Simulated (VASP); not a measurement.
Set up this calculation in VASP 6.6.1, as the native input.

| Quantity | Value |
| --- | --- |
| Task | single point |
| Functional | r2SCAN |
| Potentials or basis | VASP PAW PBE potentials, release 64 (Zr_sv, O) |
| Cutoff | 660 eV |
| k mesh | 8 × 8 × 8 |
| Occupations | gaussian, width 0.01 eV |
| Spin | no spin polarisation |
| Dipole correction | no |
| Further INCAR settings | ALGO = Normal; EDIFF = 1e-06; NBANDS = 19 |

The system is ZrO2.

```xyz
3
Lattice="0.0000 2.6933 2.5005 2.6933 0.0000 2.5005 2.6933 2.6933 0.0000" Properties=species:S:1:pos:R:3 pbc="T T T"
Zr    0.0000    0.0000    0.0000
O     1.3467    1.3467    1.2503
O     4.0400    4.0400    3.7508
```

This cell differs from its parent crystal: epitaxial xy strain +5.8%.

These files were run (other wordings do the same):

POSCAR

```
ZrO2
1.0
    0.0000000000      2.6933248610      2.5005252636
    2.6933248610      0.0000000000      2.5005252636
    2.6933248610      2.6933248610      0.0000000000
Zr O
1 2
Direct
    0.0000000000      0.0000000000      0.0000000000
    0.2500000000      0.2500000000      0.2500000000
    0.7500000000      0.7500000000      0.7500000000
```

INCAR.step1

```
PREC = Accurate
ENCUT = 660
ISMEAR = 0
SIGMA = 0.01
LREAL = False
LASPH = True
NELM = 120
NBANDS = 19
GGA = PE
ALGO = Normal
EDIFF = 1E-5
LWAVE = True
LCHARG = False
GGA_COMPAT = False
```

INCAR.step2

```
PREC = Accurate
ENCUT = 660
EDIFF = 1E-6
ISMEAR = 0
SIGMA = 0.01
LREAL = False
LASPH = True
NELM = 120
ALGO = Normal
ISIF = 2
LWAVE = False
LCHARG = False
METAGGA = R2SCAN
LMIXTAU = True
NBANDS = 19
ISTART = 1
GGA_COMPAT = False
```

KPOINTS

```
Automatic mesh
0
Gamma
  8 8 8
```

Potentials or basis: VASP PAW PBE potentials, release 64 (Zr_sv, O).

Command:

```console
$ cat potpaw_PBE.64/Zr_sv/POTCAR potpaw_PBE.64/O/POTCAR > POTCAR
$ cp INCAR.step1 INCAR
$ mpirun -np 1 vasp_std > vasp.out
$ cp INCAR.step2 INCAR
$ mpirun -np 1 vasp_std > vasp.out
```

Results of the run:

The pressure is -19.9 GPa. The band gap on the k mesh is 2.71 eV (least direct gap 3.13 eV).

Caveat: the cell differs from its parent crystal (epitaxial xy strain +5.8%); the cell stands under tension; the PAW data sets were made with another functional, which shifts forces and pressure a little.

Wall time 120 s on 1 thread of Intel(R) Xeon(R) Platinum 8259CL CPU @ 2.50GHz (Skylake/Cascade Lake) (shared host), peak memory 0.22 GiB.
